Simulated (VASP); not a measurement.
Write the native input for VASP 6.6.1 that does the following.

* Task: single point
* Functional: HSE06
* Potentials or basis: VASP PAW PBE potentials, release 64 (Ti_sv, Te)
* Cutoff: 450 eV
* k mesh: 4 × 4 × 4
* Occupations: fermi-dirac, width 0.02 eV
* Spin: no spin polarisation
* Dipole correction: no
* Grid for exact exchange (PRECFOCK): Normal
* Second try: timeout
* Further INCAR settings: ALGO = Normal; EDIFF = 1e-06; NBANDS = 19
* Share of exact exchange: 0.25
* Screening parameter: 0.2079 1/Å

Crystal: TiTe2.

```
CELL_PARAMETERS angstrom
1.88767 1.08985 6.86863
-1.88767 1.08985 6.86863
0.00000 -2.17969 6.86863
ATOMIC_POSITIONS crystal
Ti 0.00000 0.00000 0.00000
Te 0.25060 0.25060 0.25060
Te 0.74940 0.74940 0.74940
```

One way to write it, as run:

POSCAR

```
TiTe2
1.0
    1.8876707345      1.0898472067      6.8686281622
   -1.8876707345      1.0898472067      6.8686281622
    0.0000000000     -2.1796944134      6.8686281622
Ti Te
1 2
Direct
    0.0000000000      0.0000000000      0.0000000000
    0.2506047259      0.2506047259      0.2506047259
    0.7493952741      0.7493952741      0.7493952741
```

INCAR.step1

```
SYSTEM = TiTe2
PREC = Accurate ; ENCUT = 450
EDIFF = 1E-5 ; ISMEAR = -1
SIGMA = 0.02 ; LREAL = .FALSE.
LASPH = .TRUE. ; NELM = 120
ALGO = Normal ; ISIF = 2
LWAVE = .TRUE. ; LCHARG = .FALSE.
GGA = PE ; NBANDS = 19
GGA_COMPAT = .FALSE. ; KPAR = 8
```

INCAR.step2

```
SYSTEM = TiTe2
PREC = Accurate ; ENCUT = 450
EDIFF = 1E-6 ; ISMEAR = -1
SIGMA = 0.02 ; LREAL = .FALSE.
LASPH = .TRUE. ; NELM = 120
ALGO = Normal ; ISIF = 2
LWAVE = .FALSE. ; LCHARG = .FALSE.
GGA = PE ; LHFCALC = .TRUE.
HFSCREEN = 0.2079 ; PRECFOCK = Normal
ISTART = 1 ; NBANDS = 19
GGA_COMPAT = .FALSE. ; KPAR = 8
```

KPOINTS

```
Automatic mesh
0
G
  4 4 4
  0 0 0
```

Potentials or basis: VASP PAW PBE potentials, release 64 (Ti_sv, Te).

The run is started by

```sh
$ cat potpaw_PBE.64/Ti_sv/POTCAR potpaw_PBE.64/Te/POTCAR > POTCAR
$ cp INCAR.step1 INCAR
$ mpirun -np 8 vasp_std > vasp.out
$ cp INCAR.step2 INCAR
$ mpirun -np 8 vasp_std > vasp.out
```

Results of the run:

```yaml
Pressure: -0.7 GPa
Largest_force: 0.116 eV/Å
Band_gap_on_the_k_mesh: zero (bands 12 and 13 overlap by 0.79 eV)
```

Caveat: the k points lie up to 0.49 Å⁻¹ apart, too coarse for converged energies and pressures of a metal; the PAW data sets were made with another functional, which shifts forces and pressure a little; spin-orbit coupling is left out, which moves the levels of the heavy elements.

It took 32 min on 8 MPI ranks on Intel(R) Xeon(R) Platinum 8375C CPU @ 2.90GHz (Ice Lake), with other jobs on the host, peak memory 0.46 GiB a rank.
